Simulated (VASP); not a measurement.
# La7Ge8 (a cell with a defect) in VASP: single point with PBEsol

Aim: the single point of La7Ge8 (a cell with a defect) with PBEsol.

All numbers are computed with VASP 6.6.1; they aren't measurements. Logs are shortened: lines on timing, memory, paths and dates and some standing lists are left out, and cuts for length are marked.

### 1 The cell of the first run

The cell holds a defect, 15 atoms: a = 9.242 Å, b = 7.349 Å, c = 6.837 Å, α = 90.00°, β = 90.00°, γ = 71.68°.

### 2 Single point, PBEsol

Input file INCAR:

```
PREC = Accurate ; ENCUT = 520
EDIFF = 1E-6 ; ISMEAR = 1
SIGMA = 0.15 ; LREAL = Auto
LASPH = True ; NELM = 60
ALGO = Normal ; ISIF = 2
LWAVE = False ; LCHARG = True
GGA = PS ; LELF = True
LVHAR = True ; NBANDS = 108
```

Input file KPOINTS:

```
regular mesh
0
Gamma
  2 2 2
```

Input file POSCAR:

```
La7Ge8
1.0
    9.2417360000      0.0000000000      0.0000000000
    2.3104340000     -6.9764050000      0.0000000000
    0.0000000000      0.0000000000     -6.8365330000
Ge La
8 7
Direct
    0.2054087589      0.1890465075      0.4408774155
    0.2984678170      0.8052747798      0.9465054875
    0.2984465110      0.8052145768      0.5549558526
    0.2054451774      0.1890622749      0.0606099612
    0.6994171496      0.1940658548      0.4390010258
    0.7977208994      0.8025821322      0.9465891556
    0.7976827613      0.8025070219      0.5549128484
    0.6993829234      0.1941339415      0.0623813269
    0.0186295877      0.9258850368      0.2506260118
    0.4787511871      0.0902211096      0.7507129710
    0.1082537319      0.5601231580      0.7507902032
    0.3835963289      0.4548258021      0.2507007572
    0.5233749201      0.9040977409      0.2506735505
    0.8867119425      0.4534075932      1.2508762848
    0.6146528773      0.5494506125      0.7505453422
```

Potentials or basis: VASP PAW PBE potentials, release 64 (Ge_d, La).

The run is started by

```
$ cat potpaw_PBE.64/Ge_d/POTCAR potpaw_PBE.64/La/POTCAR > POTCAR
$ mpirun -np 1 vasp_std > vasp.out
```

OUTCAR:

```text
PREC = Accurate
   ENCUT = 520
   EDIFF = 1E-6
   ISMEAR = 1
   LREAL = Auto
   LASPH = True
   NELM = 60
   ISIF = 2
   GGA = PS

 ion  position               nearest neighbor table
   1  0.205  0.189  0.441-   4 2.60   3 2.79  12 3.20  10 3.20   9 3.24  14 3.25  13 3.29
   2  0.298  0.805  0.947-   3 2.68   4 2.79  11 3.18  13 3.18  12 3.21   9 3.22  15 3.23
   3  0.298  0.805  0.555-   2 2.68   1 2.79  11 3.18  13 3.18  12 3.21   9 3.22  15 3.23
   4  0.205  0.189  0.061-   1 2.60   2 2.79  12 3.20  10 3.20   9 3.24  14 3.25  13 3.29
   5  0.699  0.194  0.439-   8 2.57   7 2.84  10 3.20  12 3.21  14 3.22   9 3.25  15 3.27
   6  0.798  0.803  0.947-   7 2.68   8 2.84  11 3.16  15 3.18  13 3.18  14 3.20   9 3.24
   7  0.798  0.803  0.555-   6 2.68   5 2.84  11 3.16  15 3.18  13 3.18  14 3.20   9 3.24
   8  0.699  0.194  0.062-   5 2.57   6 2.84  10 3.20  12 3.21  14 3.22   9 3.25  15 3.27
   9  0.019  0.926  0.251-   2 3.22   3 3.22   6 3.24   7 3.24   4 3.24   1 3.24   5 3.25   8 3.25
                            14 3.68
  10  0.479  0.090  0.751-   1 3.20   4 3.20   8 3.20   5 3.20  13 3.66  13 3.66
  11  0.108  0.560  0.751-   6 3.16   7 3.16   3 3.18   2 3.18
  12  0.384  0.455  0.251-   4 3.20   1 3.20   3 3.21   2 3.21   8 3.21   5 3.21
  13  0.523  0.904  0.251-   6 3.18   7 3.18   2 3.18   3 3.18   4 3.29   1 3.29  10 3.66  10 3.66

  14  0.887  0.453  0.251-   7 3.20   6 3.20   5 3.22   8 3.22   1 3.25   4 3.25   9 3.68
  15  0.615  0.549  0.751-   7 3.18   6 3.18   3 3.23   2 3.23   5 3.27   8 3.27

  LATTYP: Found a simple monoclinic cell.
 ALAT       =     7.3490361268
 B/A-ratio  =     0.9302625381
 C/A-ratio  =     1.2575439609
 COS(beta)  =    -0.3143859902

  Lattice vectors:

 A1 = (   2.3104340000,  -6.9764050000,   0.0000000000)
 A2 = (   0.0000000000,   0.0000000000,   6.8365330000)
 A3 = (  -9.2417360000,   0.0000000000,   0.0000000000)

Analysis of symmetry for initial positions (statically):
=====================================================================
 Subroutine PRICEL returns:
 Original cell was already a primitive cell.

 Routine SETGRP: Setting up the symmetry group for a
 simple monoclinic supercell.

 Subroutine GETGRP returns: Found  1 space group operations
 (whereof  1 operations were pure point group operations)
 out of a pool of  4 trial point group operations.

The static configuration has the point symmetry C_1 .

Analysis of symmetry for dynamics (positions and initial velocities):
=====================================================================
 Subroutine PRICEL returns:
 Original cell was already a primitive cell.

 Routine SETGRP: Setting up the symmetry group for a
 simple monoclinic supercell.

 Subroutine GETGRP returns: Found  1 space group operations
 (whereof  1 operations were pure point group operations)
 out of a pool of  4 trial point group operations.

The dynamic configuration has the point symmetry C_1 .

 Subroutine INISYM returns: Found  1 space group operations
 (whereof  1 operations are pure point group operations),
 and found     1 'primitive' translations

----------------------------------------------------------------------------------------

                                     Primitive cell

  volume of cell :     440.7793

  direct lattice vectors                    reciprocal lattice vectors
     9.241736000  0.000000000  0.000000000     0.108204779  0.035835076  0.000000000
     2.310434000 -6.976405000  0.000000000     0.000000000 -0.143340302  0.000000000
     0.000000000  0.000000000 -6.836533000     0.000000000  0.000000000 -0.146272972

  length of vectors
     9.241736000  7.349036127  6.836533000     0.113984327  0.143340302  0.146272972

  position of ions in fractional coordinates (direct lattice)
     0.205408759  0.189046508  0.440877415
     0.298467817  0.805274780  0.946505487
     0.298446511  0.805214577  0.554955853
     0.205445177  0.189062275  0.060609961
     0.699417150  0.194065855  0.439001026
     0.797720899  0.802582132  0.946589156
     0.797682761  0.802507022  0.554912848
     0.699382923  0.194133941  0.062381327
     0.018629588  0.925885037  0.250626012
     0.478751187  0.090221110  0.750712971
     0.108253732  0.560123158  0.750790203
     0.383596329  0.454825802  0.250700757
     0.523374920  0.904097741  0.250673550
     0.886711942  0.453407593  0.250876285
     0.614652877  0.549450613  0.750545342

  ion indices of the primitive-cell ions
   primitive index   ion index
                 1           1
                 2           2
                 3           3
                 4           4
                 5           5
                 6           6
                 7           7
                 8           8
                 9           9
                10          10
                11          11
                12          12
                13          13
                14          14
                15          15

----------------------------------------------------------------------------------------

 KPOINTS: regular mesh

Automatic generation of k-mesh.
 Grid dimensions read from file:
 generate k-points for:    2    2    2

 Generating k-lattice:

  Cartesian coordinates                     Fractional coordinates (reciprocal lattice)
     0.054102389  0.017917538  0.000000000     0.500000000  0.000000000  0.000000000
     0.000000000 -0.071670151  0.000000000     0.000000000  0.500000000  0.000000000
     0.000000000  0.000000000 -0.073136486     0.000000000  0.000000000  0.500000000

  Length of vectors
     0.056992163  0.071670151  0.073136486

  Shift w.r.t. Gamma in fractional coordinates (k-lattice)
     0.000000000  0.000000000  0.000000000

 Subroutine IBZKPT returns following result:
 ===========================================

 Found      8 irreducible k-points:

 Following reciprocal coordinates:
            Coordinates               Weight
  0.000000  0.000000  0.000000      1.000000
  0.500000  0.000000  0.000000      1.000000
  0.000000  0.500000  0.000000      1.000000
  0.500000  0.500000  0.000000      1.000000
  0.000000  0.000000  0.500000      1.000000
  0.500000  0.000000  0.500000      1.000000
  0.000000  0.500000  0.500000      1.000000
  0.500000  0.500000  0.500000      1.000000
   k-points           NKPTS =      8   k-points in BZ     NKDIM =      8   number of bands    NBANDS=    108
   number of dos      NEDOS =    301   number of ions     NIONS =     15
   total plane-waves  NPLWV = 211680
   dimension x,y,z NGX =    70 NGY =   56 NGZ =   54
   dimension x,y,z NGXF=   140 NGYF=  112 NGZF=  108
   ions per type =               8   7
   NGX,Y,Z   is equivalent  to a cutoff of  12.59, 12.67, 13.13 a.u.
   NGXF,Y,Z  is equivalent  to a cutoff of  25.18, 25.34, 26.26 a.u.
 SYSTEM =  unknown system
   PREC   = accura    normal or accurate (medium, high low for compatibility)
   ISTART =      0    job   : 0-new  1-cont  2-samecut
   ICHARG =      2    charge: 1-file 2-atom 10-const
   ISPIN  =      1    spin polarized calculation?
   LNONCOLLINEAR =      F non collinear calculations
   LSORBIT =      F    spin-orbit coupling
   LASPH  =      T    aspherical Exc in radial PAW
   ENCUT  =  520.0 eV  38.22 Ry    6.18 a.u.  17.18 13.66 12.71*2*pi/ulx,y,z
   NELM   =     60;   NELMIN=  2; NELMDL= -5     # of ELM steps
   EDIFF  = 0.1E-05   stopping-criterion for ELM
   LREAL  =      T    real-space projection
   EDIFFG = 0.1E-04   stopping-criterion for IOM
   NSW    =      0    number of steps for IOM
   IBRION =     -1    ionic relax: 0-MD 1-quasi-New 2-CG
   NFREE  =      0    steps in history (QN), initial steepest desc. (CG)
   ISIF   =      2    stress and relaxation
   ISYM   =      2    0-nonsym 1-usesym 2-fastsym
   POTIM  = 0.5000    time-step for ionic-motion
   TEBEG  =    0.0;   TEEND  =   0.0 temperature during run
   PSTRESS=    0.0 pullay stress
   NELECT =     189.0000    total number of electrons
   NUPDOWN=      -1.0000    fix difference up-down
   EMIN   =  10.00;   EMAX   =-10.00  energy-range for DOS
   EFERMI =   0.00;   METHOD = LEGACY
   ISMEAR =     1;   SIGMA  =   0.15  broadening in eV -4-tet -1-fermi 0-gaus
   EFERMI_NEDOS =   21; number of points for ismear=-14 and -15
   IALGO  =     38    algorithm
   IMIX   =      4    mixing-type and parameters
     AMIX     =   0.40;   BMIX     =  1.00
     AMIX_MAG =   1.60;   BMIX_MAG =  1.00
  volume/ion in A,a.u.               =      29.39       198.30
  Fermi-wavevector in a.u.,A,eV,Ry     =   1.234492  2.332852 20.734887  1.523971
  Thomas-Fermi vector in A             =   2.369180
   LORBIT       =      0    0 simple, 1 ext, 2 COOP (PROOUT), +10 PAW based schemes
   GGA     = PS    functional components
   LHFCALC =     F    Hartree Fock is set to
   AEXX    =    0.0000 exact exchange contribution
   IVDW    =     0    specifies the selected vdW correction
   LEPSILON=     F    determine dielectric tensor
   LRPA    =     F    only Hartree local field effects (RPA)
 non-spin polarized calculation
 Methfessel and Paxton  Order N= 1 SIGMA  =   0.15
  energy-cutoff  :      520.00
  volume of cell :      440.78
 maximum number of plane-waves:     11910
 NGX is ok and might be reduce to    70

 number of electron     188.9999983 magnetization

 Free energy of the ion-electron system (eV)
  ---------------------------------------------------
  ext. energy  EPLUGINS =         0.00000000
  ---------------------------------------------------
  free energy    TOTEN  =       -87.49885997 eV

  energy without entropy =      -87.49376094  energy(sigma->0) =      -87.49716029

 E-fermi :   6.2808     XC(G=0):  -9.8590

 val. band max:        6.2772981872   @ k =   0.0000   0.0000   0.0000
 cond. band min:       6.3078559539   @ k =   0.5000   0.0000   0.5000
 fundamental gap:      0.0305577667
 Fermi energy:         6.2807757431

 k-point     1 :       0.0000    0.0000    0.0000
  band No.  band energies     occupation
      1     -26.5456      2.00000
      2     -26.4537      2.00000
      3     -26.4182      2.00000
      4     -26.3970      2.00000
      5     -26.3650      2.00000
      6     -26.3103      2.00000
[... 98 lines left out ...]
    105       7.8219     -0.00000
    106       7.8859     -0.00000

 k-point     2 :       0.5000    0.0000    0.0000
  band No.  band energies     occupation
      1     -26.5453      2.00000
      2     -26.4539      2.00000
      3     -26.4187      2.00000
      4     -26.3968      2.00000
      5     -26.3651      2.00000
      6     -26.3103      2.00000
[... 646 lines left out ...]
 k-point     8 :       0.5000    0.5000    0.5000
  band No.  band energies     occupation
      1     -26.5437      2.00000
      2     -26.4400      2.00000
      3     -26.4164      2.00000
      4     -26.3963      2.00000
      5     -26.3654      2.00000
      6     -26.3160      2.00000
[... 98 lines left out ...]
    105       7.7192     -0.00000
    106       7.8925     -0.00000
 [bands above 106 left out]

------------------------ aborting loop because EDIFF is reached ----------------------------------------

  FORCE on cell =-STRESS in cart. coord.  units (eV):
  Direction    XX          YY          ZZ          XY          YZ          ZX
  --------------------------------------------------------------------------------------
  -------------------------------------------------------------------------------------
  Total       -9.2346437    -15.1811380    -11.0910558     -0.0041952      0.0039343     -0.0005427
  in kB      -33.5667712    -55.1815319    -40.3145965     -0.0152491      0.0143007     -0.0019726
  external PRESSURE =     -43.0209665 kB  Pullay stress =       0.0000000 kB

 VOLUME and BASIS-vectors are now :
 -----------------------------------------------------------------------------
  energy-cutoff  :      520.00
  volume of cell :      440.78
      direct lattice vectors                 reciprocal lattice vectors
     9.241736000  0.000000000  0.000000000     0.108204779  0.035835076  0.000000000
     2.310434000 -6.976405000  0.000000000     0.000000000 -0.143340302  0.000000000
     0.000000000  0.000000000 -6.836533000     0.000000000  0.000000000 -0.146272972

 POSITION                                       TOTAL-FORCE (eV/Angst)
 -----------------------------------------------------------------------------------
      2.33511     -1.31887     -3.01407         0.000274      0.000484     -0.009995
      4.61889     -5.61792     -6.47082        -0.000902     -0.003744      0.011171
      4.61856     -5.61750     -3.79397        -0.000000     -0.005427     -0.008354
      2.33549     -1.31897     -0.41436        -0.001087     -0.000869      0.010672
      6.91220     -1.35388     -3.00124        -0.006288     -0.011471      0.009295
      9.22664     -5.59914     -6.47139        -0.009899      0.006589      0.013767
      9.22611     -5.59861     -3.79368        -0.006717      0.004776     -0.011694
      6.91205     -1.35436     -0.42647        -0.004442     -0.010900     -0.009730
      2.31137     -6.45935     -1.71341        -0.008406     -0.011948     -0.002312
      4.63294     -0.62942     -5.13227         0.007450      0.014312     -0.000001
      2.29458     -3.90765     -5.13280        -0.007331     -0.002020      0.001097
      4.59594     -3.17305     -1.71392         0.013832      0.012179     -0.000812
      6.92575     -6.30735     -1.71374         0.028400      0.004369     -0.002160
      9.24233     -3.16316     -1.71512        -0.001111      0.006892      0.004630
      6.94993     -3.83319     -5.13113        -0.003772     -0.003222     -0.005576
 -----------------------------------------------------------------------------------
    total drift:                               -0.007688     -0.001810     -0.000301

  FREE ENERGIE OF THE ION-ELECTRON SYSTEM (eV)
  ---------------------------------------------------
  free  energy   TOTEN  =       -87.4988599658 eV

  energy  without entropy=      -87.4937609394  energy(sigma->0) =      -87.49716029
```

Wall time 35 min (1 thread of Intel Xeon Platinum 8259CL at 2.50GHz (Skylake/Cascade Lake), shared host); peak memory 0.62 GiB.

Results:

| Quantity | Value |
| --- | --- |
| Free energy | -87.4989 eV |
| Pressure | -4.3 GPa |
| Largest force | 0.029 eV/Å |
| Band gap on the k mesh | zero (an odd number of electrons rules out a gap without spin polarisation) |

Forces in eV/Å, atoms in the order of the input:
```
Ge   0.000  0.000 -0.010
Ge  -0.001 -0.004  0.011
Ge   0.000 -0.005 -0.008
Ge  -0.001 -0.001  0.011
Ge  -0.006 -0.011  0.009
Ge  -0.010  0.007  0.014
Ge  -0.007  0.005 -0.012
Ge  -0.004 -0.011 -0.010
La  -0.008 -0.012 -0.002
La   0.007  0.014  0.000
La  -0.007 -0.002  0.001
La   0.014  0.012 -0.001
La   0.028  0.004 -0.002
La  -0.001  0.007  0.005
La  -0.004 -0.003 -0.006
```

Stress tensor (GPa, compression positive):
```
-3.36  0.00  0.00
 0.00 -5.52  0.00
 0.00  0.00 -4.03
```

Caveat: the k points lie up to 0.46 Å⁻¹ apart, too coarse for converged energies and pressures of a metal; the PAW data sets were made with another functional, which shifts forces and pressure a little; spin-orbit coupling is left out, which moves the levels of the heavy elements; an odd number of electrons without spin polarisation forces a metal; a magnetic or distorted state may lie lower.

The gap in the log of VASP goes by the Fermi energy; the results here count the filled bands.